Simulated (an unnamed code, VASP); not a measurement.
## AsP: VASP beside the unnamed code

```xyz
2
Lattice="3.5220 0.0000 0.0000 -1.7610 3.0501 0.0000 0.0000 0.0000 28.0000" Properties=species:S:1:pos:R:3 pbc="T T T"
P     0.0000    2.0334   14.4255
As    1.7610    1.0167   13.5745
```

Alike in both runs: task single point; functional PBE; dispersion D3(BJ); k mesh 9 × 9 × 1; occupations gaussian, width 0.02 eV; no spin polarisation.

|  | VASP | unnamed code |
| --- | --- | --- |
| version | VASP 6.6.1 | unnamed code |
| potentials or method | VASP PAW PBE potentials, release 64 (P, As) | scalar-relativistic, plane waves, PAW |
| plane-wave cutoff (eV) | 400 | 420 |
| valence electrons in the cell | 10 | 20 |

The unnamed code gave:

- gap on the k mesh at the Fermi level (eV): none
- rms of the force components (eV/Å): 2.437

Q: What did VASP give for the same quantities?

A: gap on the k mesh at the Fermi level (eV): none; rms of the force components (eV/Å): 2.446.

Atom by atom the forces differ by 0.009 eV/Å (rms over components). A gap of «none» marks a metal or a gap that the smearing closes. VASP's potentials hold 10 valence electrons a cell and the unnamed code's 20, so a difference there can come from the potentials and not from the codes. The unnamed code's warnings: xc potential rough in thin density.

Run times:

|  | VASP | unnamed code |
| --- | --- | --- |
| wall time | not given | 5.3 s |
| run on | 1 core | 1 thread |
| processor | Intel Xeon Platinum 8488C (Sapphire Rapids) | Intel Xeon Platinum 8559C (Emerald Rapids) |
| launch command | `mpirun -np 1 vasp_std > vasp.out` | `dft run input.yaml --threads 1 --pin off --max-ram 3072MiB --backend cpu --events-out ev --progress --plain --runs-dir out` |

Each run was timed once on a shared host, so it is rough. A time includes anything else that the run computed. The unnamed code was a development build.
